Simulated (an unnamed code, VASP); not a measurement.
# TiAl in VASP and in the unnamed code

```
Ti Al
1.0
     2.84782    0.00000    0.00000
    -1.42391    2.46629    0.00000
     0.00000    0.00000    4.61994
Ti Al
1 1
Direct
  0.00000 0.00000 0.01623
  0.33333 0.66667 0.50000
```

Change from the starting cell: all Ti atoms moved +0.075 Å, as atom 1 along Cartesian [0 0 1].

Alike in both runs: task single point; functional PBEsol; k mesh 24 × 24 × 14; occupations gaussian, width 0.15 eV; no spin polarisation.

```csv
,VASP,unnamed code
version,VASP 6.6.1,unnamed code
potentials or method,"VASP PAW PBE potentials, release 64 (Ti_sv, Al)","scalar-relativistic, plane waves, PAW"
plane-wave cutoff (eV),500,420
valence electrons in the cell,15,15
```

|  | VASP | unnamed code | unnamed code less VASP |
| --- | --- | --- | --- |
| gap on the k mesh at the Fermi level (eV) | none | none | - |
| pressure (GPa) | 0.3 | 0.3 | +0.01 |
| traceless stress, the component that is largest in VASP (GPa) | 0.13 | 0.05 | -0.072 |
| rms of the force components (eV/Å) | 0.324 | 0.323 | -0.0009 |

VASP's potentials were made for PBE, not for PBEsol. Atom by atom the forces differ by 0.001 eV/Å (rms over components). A gap of «none» marks a metal or a gap that the smearing closes.

Run times:

|  | VASP | unnamed code |
| --- | --- | --- |
| wall time | not given | 21 s |
| run on | 1 core | 1 thread |
| processor | virtual AMD Turin | Arm Neoverse V2 |
| launch command | `mpirun -np 1 vasp_std > vasp.out` | `dft run input.yaml --threads 1 --pin off --max-ram 2560MiB --backend cpu --events-out ev --progress --plain --runs-dir out` |

Each run was timed once on a host shared with other jobs, which can slow it. A run may also have computed things that aren't shown. The unnamed code was a development build. These times show the scale of the cost.
